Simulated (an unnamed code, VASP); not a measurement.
This is a calculation of MgF2 for the unnamed code.

File input.yaml:

```yaml
crystal:
  lattice:
    - [4.625, 0.0, 0.0]
    - [0.0, 4.625, 0.0]
    - [0.0, 0.0, 3.052]
  atoms:
    - { symbol: Mg, position: [0.5, 0.5, 0.5] }
    - { symbol: Mg, position: [0.0, 0.0, 0.0] }
    - { symbol: F, position: [0.803, 0.197, 0.5] }
    - { symbol: F, position: [0.697, 0.697, 0.0] }
    - { symbol: F, position: [0.197, 0.803, 0.5] }
    - { symbol: F, position: [0.303, 0.303, 0.0] }
hamiltonian:
  xc: pbe
  pseudopotentials: { kind: paw }
kpoints:
  mp_grid: { grid: [6, 6, 9] }
scf:
  occupations: { method: fermi_dirac, width: 0.05 }
output:
  forces: true
  stress: true
  eigenvalues: true
```

Potentials or basis: unnamed-code PAW.

Launch:

```sh
$ dft run input.yaml --threads 2 --pin off --max-ram 5120MiB --backend cpu --events-out ev --progress --plain --runs-dir out
```

**Question.** Translate it to VASP 6.6.1. Potentials there: VASP PAW PBE potentials, release 64 (Mg, F).

**Answer.** As run (the cutoff follows the program's own potentials):

The input INCAR:

```
SYSTEM = MgF2
PREC     = Accurate       ! precision mode
ENCUT    = 600            ! plane-wave cutoff, eV
EDIFF    = 1E-6           ! SCF threshold, eV
ISMEAR   = -1             ! smearing method
SIGMA    = 0.05           ! smearing width, eV
LREAL    = .FALSE.        ! projectors in reciprocal space
LASPH    = .TRUE.         ! aspherical terms in the spheres
NELM     = 120            ! most SCF steps
ALGO     = Normal         ! electronic algorithm
ISIF     = 2              ! what is computed and relaxed
LWAVE    = .FALSE.        ! write WAVECAR
LCHARG   = .FALSE.        ! write CHGCAR
GGA      = PE             ! functional
NBANDS   = 25             ! bands
GGA_COMPAT= .FALSE.
```

KPOINTS

```
Automatic mesh
0
G
  6 6 9
  0 0 0
```

POSCAR

```
MgF2
1.0
    4.6250000000      0.0000000000      0.0000000000
    0.0000000000      4.6250000000      0.0000000000
    0.0000000000      0.0000000000      3.0520000000
Mg F
2 4
Direct
    0.5000000000      0.5000000000      0.5000000000
    0.0000000000      0.0000000000      0.0000000000
    0.8030000000      0.1970000000      0.5000000000
    0.6970000000      0.6970000000      0.0000000000
    0.1970000000      0.8030000000      0.5000000000
    0.3030000000      0.3030000000      0.0000000000
```

Potentials or basis: VASP PAW PBE potentials, release 64 (Mg, F).

The run is started by

```console
$ cat potpaw_PBE.64/Mg/POTCAR potpaw_PBE.64/F/POTCAR > POTCAR
$ mpirun -np 1 vasp_std > vasp.out
```

Both were run:

|  | VASP | unnamed code | unnamed code less VASP |
| --- | --- | --- | --- |
| gap on the k mesh at the Fermi level (eV) | 7.10 | 7.13 | +0.039 |
| least direct gap on the mesh (eV) | 7.10 | 7.13 | +0.039 |
| pressure (GPa) | 3.5 | 4.5 | +1.08 |
| traceless stress, the component that is largest in VASP (GPa) | 0.14 | 0.20 | +0.062 |
| rms of the force components (eV/Å) | 0.010 | 0.011 | +0.0007 |

Atom by atom the forces differ by 0.001 eV/Å (rms over components). VASP's potentials hold 32 valence electrons a cell and the unnamed code's 48, so a difference there can come from the potentials and not from the codes.

Noted on the unnamed code's run: odd divisions of the mesh miss points on the zone boundary, where band edges often lie, so the gap on the mesh can be too wide.

Time and hardware:

- unnamed code: 1.9 s of wall time on 2 threads of an Intel Xeon at 2.7 GHz, started by `dft run input.yaml --threads 2 --pin off --max-ram 5120MiB --backend cpu --events-out ev --progress --plain --runs-dir out`.

Each time is that of a single run on a shared host, so it is rough. A run may also have computed things that aren't shown. The unnamed code was a development build.
